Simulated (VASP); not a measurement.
# TiO2 (Pbca) in VASP: electric field gradients with r2SCAN

Aim: the electric field gradients of TiO2 with r2SCAN.

Everything below comes from runs of VASP 6.6.1. Logs are shortened: lines on timing, memory, paths and dates and some standing lists are left out, and cuts for length are marked.

## Step 1: The cell of the first run

Symmetry: Pbca, No. 61, orthorhombic system. Conventional cell: a = 5.171 Å, b = 9.211 Å, c = 5.472 Å, α = 90.00°, β = 90.00°, γ = 90.00°. Ti (site symmetry 1) has 6 O at 1.86 to 2.08 Å within 2.5 Å. Within 2.6 Å of O (site symmetry 1) lie 3 Ti at 1.86 to 2.02 Å and 2 O at 2.51 to 2.54 Å. O (site symmetry 1) has 3 Ti at 1.92 to 2.08 Å and 1 O at 2.54 Å within 2.6 Å.

## Step 2: Electric field gradients, r2SCAN

POSCAR

```
TiO2
1.0
    5.1710000000      0.0000000000      0.0000000000
    0.0000000000      9.2110000000      0.0000000000
    0.0000000000      0.0000000000      5.4720000000
Ti O
8 16
Direct
    0.1386810192      0.1289815616      0.9059313481
    0.6386810192      0.3710184384      0.0940686519
    0.8613189808      0.6289815616      0.5940686519
    0.3613189808      0.8710184384      0.4059313481
    0.8613189808      0.8710184384      0.0940686519
    0.3613189808      0.6289815616      0.9059313481
    0.1386810192      0.3710184384      0.4059313481
    0.6386810192      0.1289815616      0.5940686519
    0.8167678433      0.0097996959      0.8511142706
    0.3167678433      0.4902003041      0.1488857294
    0.1832321567      0.5097996959      0.6488857294
    0.6832321567      0.9902003041      0.3511142706
    0.1832321567      0.9902003041      0.1488857294
    0.6832321567      0.5097996959      0.8511142706
    0.8167678433      0.4902003041      0.3511142706
    0.3167678433      0.0097996959      0.6488857294
    0.4642217246      0.2296996220      0.8919702428
    0.9642217246      0.2703003780      0.1080297572
    0.5357782754      0.7296996220      0.6080297572
    0.0357782754      0.7703003780      0.3919702428
    0.5357782754      0.7703003780      0.1080297572
    0.0357782754      0.7296996220      0.8919702428
    0.4642217246      0.2703003780      0.3919702428
    0.9642217246      0.2296996220      0.6080297572
```

INCAR.step1

```
PREC     = Accurate       # precision mode
ENCUT    = 520            # plane-wave cutoff, eV
ISMEAR   = -1             # smearing method
SIGMA    = 0.02           # smearing width, eV
LREAL    = Auto         
LASPH    = True           # aspherical terms in the spheres
NELM     = 100            # most SCF steps
NBANDS   = 114            # bands
GGA      = PE             # functional
ALGO     = Normal         # electronic algorithm
EDIFF    = 1E-4           # SCF threshold, eV
LWAVE    = True           # write WAVECAR
LCHARG   = False          # write CHGCAR
KPAR     = 4
```

INCAR.step2

```
PREC     = Accurate       # precision mode
ENCUT    = 520            # plane-wave cutoff, eV
EDIFF    = 1E-8           # SCF threshold, eV
ISMEAR   = -1             # smearing method
SIGMA    = 0.02           # smearing width, eV
LREAL    = Auto         
LASPH    = True           # aspherical terms in the spheres
NELM     = 100            # most SCF steps
ALGO     = Normal         # electronic algorithm
ISIF     = 2              # what is computed and relaxed
LWAVE    = False          # write WAVECAR
LCHARG   = False          # write CHGCAR
METAGGA  = R2SCAN         # meta-GGA
LMIXTAU  = True         
LEFG     = True         
NBANDS   = 114            # bands
ISTART   = 1            
KPAR     = 4
```

KPOINTS

```
Automatic mesh
0
Gamma
  5 3 5
```

Potentials or basis: VASP PAW PBE potentials, release 64 (Ti_sv, O).

Launch:

```console
cat potpaw_PBE.64/Ti_sv/POTCAR potpaw_PBE.64/O/POTCAR > POTCAR
cp INCAR.step1 INCAR
mpirun -np 4 vasp_std > vasp.out
cp INCAR.step2 INCAR
mpirun -np 4 vasp_std > vasp.out
```

OUTCAR:

```text
PREC = Accurate
   ENCUT = 520
   EDIFF = 1E-8
   ISMEAR = -1
   LREAL = Auto
   LASPH = True
   NELM = 100
   ISIF = 2
   METAGGA = R2SCAN
   ISTART = 1

 ion  position               nearest neighbor table
   1  0.139  0.129  0.906-  13 1.86  17 1.92  18 1.93  16 2.01   9 2.02  24 2.08
   2  0.639  0.371  0.094-  14 1.86  18 1.92  17 1.93  15 2.01  10 2.02  23 2.08
   3  0.861  0.629  0.594-  15 1.86  19 1.92  20 1.93  14 2.01  11 2.02  22 2.08
   4  0.361  0.871  0.406-  16 1.86  20 1.92  19 1.93  13 2.01  12 2.02  21 2.08
   5  0.861  0.871  0.094-   9 1.86  21 1.92  22 1.93  12 2.01  13 2.02  20 2.08
   6  0.361  0.629  0.906-  10 1.86  22 1.92  21 1.93  11 2.01  14 2.02  19 2.08
   7  0.139  0.371  0.406-  11 1.86  23 1.92  24 1.93  10 2.01  15 2.02  18 2.08
   8  0.639  0.129  0.594-  12 1.86  24 1.92  23 1.93   9 2.01  16 2.02  17 2.08
   9  0.817  0.010  0.851-   5 1.86   8 2.01   1 2.02
  10  0.317  0.490  0.149-   6 1.86   7 2.01   2 2.02
  11  0.183  0.510  0.649-   7 1.86   6 2.01   3 2.02
  12  0.683  0.990  0.351-   8 1.86   5 2.01   4 2.02
  13  0.183  0.990  0.149-   1 1.86   4 2.01   5 2.02
  14  0.683  0.510  0.851-   2 1.86   3 2.01   6 2.02
[... 8 lines left out ...]
  23  0.464  0.270  0.392-   7 1.92   8 1.93   2 2.08
  24  0.964  0.230  0.608-   8 1.92   7 1.93   1 2.08

  LATTYP: Found a simple orthorhombic cell.
 ALAT       =     5.1710000000
 B/A-ratio  =     1.0582092439
 C/A-ratio  =     1.7812802166

  Lattice vectors:

 A1 = (  -5.1710000000,   0.0000000000,   0.0000000000)
 A2 = (   0.0000000000,   0.0000000000,   5.4720000000)
 A3 = (   0.0000000000,   9.2110000000,   0.0000000000)

Analysis of symmetry for initial positions (statically):
=====================================================================
 Subroutine PRICEL returns:
 Original cell was already a primitive cell.

 Routine SETGRP: Setting up the symmetry group for a
 simple orthorhombic supercell.

 Subroutine GETGRP returns: Found  8 space group operations
 (whereof  2 operations were pure point group operations)
 out of a pool of  8 trial point group operations.

The static configuration has the point symmetry S_2 .
 The point group associated with its full space group is D_2h.

Analysis of symmetry for dynamics (positions and initial velocities):
=====================================================================
 Subroutine PRICEL returns:
 Original cell was already a primitive cell.

 Routine SETGRP: Setting up the symmetry group for a
 simple orthorhombic supercell.

 Subroutine GETGRP returns: Found  8 space group operations
 (whereof  2 operations were pure point group operations)
 out of a pool of  8 trial point group operations.

The dynamic configuration has the point symmetry S_2 .
 The point group associated with its full space group is D_2h.

 Subroutine INISYM returns: Found  8 space group operations
 (whereof  2 operations are pure point group operations),
 and found     1 'primitive' translations

----------------------------------------------------------------------------------------

                                     Primitive cell

  volume of cell :     260.6318

  direct lattice vectors                    reciprocal lattice vectors
     5.171000000  0.000000000  0.000000000     0.193386192  0.000000000  0.000000000
     0.000000000  9.211000000  0.000000000     0.000000000  0.108565845  0.000000000
     0.000000000  0.000000000  5.472000000     0.000000000  0.000000000  0.182748538

  length of vectors
     5.171000000  9.211000000  5.472000000     0.193386192  0.108565845  0.182748538

  position of ions in fractional coordinates (direct lattice)
     0.138681019  0.128981562  0.905931348
     0.638681019  0.371018438  0.094068652
     0.861318981  0.628981562  0.594068652
     0.361318981  0.871018438  0.405931348
     0.861318981  0.871018438  0.094068652
     0.361318981  0.628981562  0.905931348
[... 16 lines left out ...]
     0.464221725  0.270300378  0.391970243
     0.964221725  0.229699622  0.608029757

  ion indices of the primitive-cell ions
   primitive index   ion index
                 1           1
                 2           2
[... 89 lines left out ...]
   EDIFFG = 0.1E-06   stopping-criterion for IOM
   NSW    =      0    number of steps for IOM
   IBRION =     -1    ionic relax: 0-MD 1-quasi-New 2-CG
   NFREE  =      0    steps in history (QN), initial steepest desc. (CG)
   ISIF   =      2    stress and relaxation
   ISYM   =      2    0-nonsym 1-usesym 2-fastsym
   POTIM  = 0.5000    time-step for ionic-motion
   TEBEG  =    0.0;   TEEND  =   0.0 temperature during run
   PSTRESS=    0.0 pullay stress
   NELECT =     192.0000    total number of electrons
   NUPDOWN=      -1.0000    fix difference up-down
   EMIN   =  10.00;   EMAX   =-10.00  energy-range for DOS
   EFERMI =   0.00;   METHOD = LEGACY
   ISMEAR =    -1;   SIGMA  =   0.02  broadening in eV -4-tet -1-fermi 0-gaus
   EFERMI_NEDOS =   21; number of points for ismear=-14 and -15
   IALGO  =     38    algorithm
   IMIX   =      4    mixing-type and parameters
     AMIX     =   0.40;   BMIX     =  1.00
     AMIX_MAG =   1.60;   BMIX_MAG =  1.00
  volume/ion in A,a.u.               =      10.86        73.28
  Fermi-wavevector in a.u.,A,eV,Ry     =   1.478539  2.794033 29.743389  2.186077
  Thomas-Fermi vector in A             =   2.592808
   LORBIT       =      0    0 simple, 1 ext, 2 COOP (PROOUT), +10 PAW based schemes
   METAGGA = R2SCAN    functional components
   LHFCALC =     F    Hartree Fock is set to
   AEXX    =    0.0000 exact exchange contribution
   IVDW    =     0    specifies the selected vdW correction
   LEPSILON=     F    determine dielectric tensor
   LRPA    =     F    only Hartree local field effects (RPA)
 non-spin polarized calculation
  energy-cutoff  :      520.00
  volume of cell :      260.63
 maximum number of plane-waves:      7044
 NGX is ok and might be reduce to    40

 number of electron     191.9999964 magnetization

 Free energy of the ion-electron system (eV)
  ---------------------------------------------------
  ext. energy  EPLUGINS =         0.00000000
  ---------------------------------------------------
  free energy    TOTEN  =      -279.32575042 eV

  energy without entropy =     -279.32575042  energy(sigma->0) =     -279.32575042

 E-fermi :   4.1144     XC(G=0): -11.8454

 val. band max:        3.6541957350   @ k =   0.0000   0.0000   0.0000
 cond. band min:       6.4047198898   @ k =   0.0000   0.0000   0.0000
 fundamental gap:      2.7505241548
 Fermi energy:         4.1143541320

 k-point     1 :       0.0000    0.0000    0.0000
  band No.  band energies     occupation
      1     -55.0445      2.00000
      2     -55.0349      2.00000
      3     -55.0215      2.00000
      4     -55.0146      2.00000
      5     -55.0142      2.00000
      6     -55.0120      2.00000
[... 1987 lines left out ...]
    107       7.4117      0.00000
    108       7.4265      0.00000
 [bands above 108 left out]

------------------------ aborting loop because EDIFF is reached ----------------------------------------

  FORCE on cell =-STRESS in cart. coord.  units (eV):
  Direction    XX          YY          ZZ          XY          YZ          ZX
  --------------------------------------------------------------------------------------
  -------------------------------------------------------------------------------------
  Total       -3.7609719     -2.4098137     -2.3552699      0.0000000      0.0000000     -0.0000000
  in kB      -23.1197571    -14.8138055    -14.4785092      0.0000000      0.0000000     -0.0000000
  external PRESSURE =     -17.4706906 kB  Pullay stress =       0.0000000 kB

 VOLUME and BASIS-vectors are now :
 -----------------------------------------------------------------------------
  energy-cutoff  :      520.00
  volume of cell :      260.63
      direct lattice vectors                 reciprocal lattice vectors
     5.171000000  0.000000000  0.000000000     0.193386192  0.000000000  0.000000000
     0.000000000  9.211000000  0.000000000     0.000000000  0.108565845  0.000000000
     0.000000000  0.000000000  5.472000000     0.000000000  0.000000000  0.182748538

 POSITION                                       TOTAL-FORCE (eV/Angst)
 -----------------------------------------------------------------------------------
      0.71712      1.18805      4.95726        -0.037486     -0.005956     -0.107511
      3.30262      3.41745      0.51474        -0.037486      0.005956      0.107511
      4.45388      5.79355      3.25074         0.037486     -0.005956      0.107511
      1.86838      8.02295      2.22126         0.037486      0.005956     -0.107511
      4.45388      8.02295      0.51474         0.037486      0.005956      0.107511
      1.86838      5.79355      4.95726         0.037486     -0.005956     -0.107511
[... 16 lines left out ...]
      2.40049      2.48974      2.14486         0.013475      0.017194     -0.051339
      4.98599      2.11576      3.32714         0.013475     -0.017194      0.051339
 -----------------------------------------------------------------------------------
    total drift:                               -0.000000      0.000000      0.000000

  FREE ENERGIE OF THE ION-ELECTRON SYSTEM (eV)
  ---------------------------------------------------
  free  energy   TOTEN  =      -279.3257504163 eV

  energy  without entropy=     -279.3257504163  energy(sigma->0) =     -279.32575042

 Electric field gradients (V/A^2)
---------------------------------------------------------------------
 ion       V_xx      V_yy      V_zz      V_xy      V_xz      V_yz
---------------------------------------------------------------------
   1      -0.486    -8.561     9.046    -4.508    12.606     9.141
   2      -0.486    -8.561     9.046     4.508   -12.606     9.141
   3      -0.486    -8.561     9.046     4.508    12.606    -9.141
   4      -0.486    -8.561     9.046    -4.508   -12.606    -9.141
   5      -0.486    -8.561     9.046    -4.508    12.606     9.141
   6      -0.486    -8.561     9.046     4.508   -12.606     9.141
[... 16 lines left out ...]
  23       4.142    -6.912     2.770    -6.514     1.410   -21.869
  24       4.142    -6.912     2.770     6.514    -1.410   -21.869
---------------------------------------------------------------------

 Electric field gradients after diagonalization (V/A^2)
 (convention: |V_zz| > |V_xx| > |V_yy|)
----------------------------------------------------------------------
 ion       V_xx      V_yy      V_zz     asymmetry (V_yy - V_xx)/ V_zz
----------------------------------------------------------------------
   1     -18.126    -0.635    18.761       0.932
   2     -18.126    -0.635    18.761       0.932
   3     -18.126    -0.635    18.761       0.932
   4     -18.126    -0.635    18.761       0.932
   5     -18.126    -0.635    18.761       0.932
   6     -18.126    -0.635    18.761       0.932
[... 16 lines left out ...]
  23      21.873     3.212   -25.085       0.744
  24      21.873     3.212   -25.085       0.744
----------------------------------------------------------------------

           NMR quadrupolar parameters

 Cq : quadrupolar parameter    Cq=e*Q*V_zz/h
 eta: asymmetry parameters     (V_yy - V_xx)/ V_zz
 Q  : nuclear electric quadrupole moment in mb (millibarn)
----------------------------------------------------------------------
 ion       Cq(MHz)       eta       Q (mb)
----------------------------------------------------------------------
   1       0.045       0.932       1.000
   2       0.045       0.932       1.000
   3       0.045       0.932       1.000
   4       0.045       0.932       1.000
   5       0.045       0.932       1.000
   6       0.045       0.932       1.000
[... 16 lines left out ...]
  23      -0.061       0.744       1.000
  24      -0.061       0.744       1.000
----------------------------------------------------------------------
```

Wall time 12 min (4 MPI ranks of Intel Xeon Platinum 8559C (Emerald Rapids), shared host); peak memory 0.57 GiB.

Results:

| Quantity | Value |
| --- | --- |
| Free energy | -279.3258 eV |
| Pressure | -1.7 GPa |
| Largest force | 0.114 eV/Å |
| Band gap on the k mesh | 2.75 eV |
| Largest electric field gradient by atom | Ti +18.8; O +20.2, -25.1 (each value once) V/Å² |

Forces in eV/Å, atoms in the order of the input:
```
Ti  -0.037 -0.006 -0.108
Ti  -0.037  0.006  0.108
Ti   0.037 -0.006  0.108
Ti   0.037  0.006 -0.108
Ti   0.037  0.006  0.108
Ti   0.037 -0.006 -0.108
Ti  -0.037  0.006 -0.108
Ti  -0.037 -0.006  0.108
O    0.057  0.086 -0.029
O    0.057 -0.086  0.029
O   -0.057  0.086  0.029
O   -0.057 -0.086 -0.029
O   -0.057 -0.086  0.029
O   -0.057  0.086 -0.029
O    0.057 -0.086 -0.029
O    0.057  0.086  0.029
O    0.013 -0.017 -0.051
O    0.013  0.017  0.051
O   -0.013 -0.017  0.051
O   -0.013  0.017 -0.051
O   -0.013  0.017  0.051
O   -0.013 -0.017 -0.051
O    0.013  0.017 -0.051
O    0.013 -0.017  0.051
```

Stress tensor (GPa, compression positive):
```
-2.31  0.00  0.00
 0.00 -1.48  0.00
 0.00  0.00 -1.45
```

Electric field gradients, principal values (V/Å²):
```tsv
atom	least	middle	greatest (by size)
1 Ti	-0.635	-18.126	18.761
2 Ti	-0.635	-18.126	18.761
3 Ti	-0.635	-18.126	18.761
4 Ti	-0.635	-18.126	18.761
5 Ti	-0.635	-18.126	18.761
6 Ti	-0.635	-18.126	18.761
7 Ti	-0.635	-18.126	18.761
8 Ti	-0.635	-18.126	18.761
9 O	-0.113	-20.055	20.168
10 O	-0.113	-20.055	20.168
11 O	-0.113	-20.055	20.168
12 O	-0.113	-20.055	20.168
13 O	-0.113	-20.055	20.168
14 O	-0.113	-20.055	20.168
15 O	-0.113	-20.055	20.168
16 O	-0.113	-20.055	20.168
17 O	3.212	21.873	-25.085
18 O	3.212	21.873	-25.085
19 O	3.212	21.873	-25.085
20 O	3.212	21.873	-25.085
21 O	3.212	21.873	-25.085
22 O	3.212	21.873	-25.085
23 O	3.212	21.873	-25.085
24 O	3.212	21.873	-25.085
```

Caveat: without QUAD_EFG the Cq values of the log hold for a quadrupole moment of 1 mb, not for the nuclei; the PAW data sets were made with another functional, which shifts forces and pressure a little. A k mesh can miss the band edges.
